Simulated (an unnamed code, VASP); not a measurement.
**Two plane-wave programs on GaN**

```
Ga N
1.0
     0.00000    2.25000    2.25000
     2.25000    0.00000    2.25000
     2.25000    2.25000    0.00000
Ga N
1 1
Direct
  0.00000 0.00000 0.00000
  0.25000 0.25000 0.25000
```

Alike in both runs: task single point; functional r2SCAN; dispersion rVV10; k mesh 8 × 8 × 8; occupations gaussian, width 0.1 eV; no spin polarisation.

|  | VASP | unnamed code |
| --- | --- | --- |
| version | VASP 6.6.1 | unnamed code |
| potentials or method | VASP PAW PBE potentials, release 64 (Ga_d, N_h) | scalar-relativistic, plane waves, PAW |
| plane-wave cutoff (eV) | 1460 | 500 |
| valence electrons in the cell | 18 | 18 |

```csv
,VASP,unnamed code,unnamed code less VASP
gap on the k mesh at the Fermi level (eV),2.11,2.12,+0.009
least direct gap on the mesh (eV),2.11,2.12,+0.009
pressure (GPa),-0.6,-1.5,-0.89
```

VASP's potentials were made for PBE, not for r2SCAN.

Time and hardware:

|  | VASP | unnamed code |
| --- | --- | --- |
| wall time | not given | 2.7 s |
| run on | 1 core | 4 threads |
| processor | AMD EPYC 7R43 (Zen 3) | Intel Xeon Platinum 8259CL (Skylake/Cascade Lake) |
| launch command | `mpirun -np 1 vasp_std > vasp.out` | `dft run input.yaml --threads 4 --pin off --max-ram 10240MiB --backend cpu --events-out ev --progress --plain --runs-dir out` |

Each run was timed once on a shared host, so it is rough. A time includes anything else that the run computed. The unnamed code was a development build.
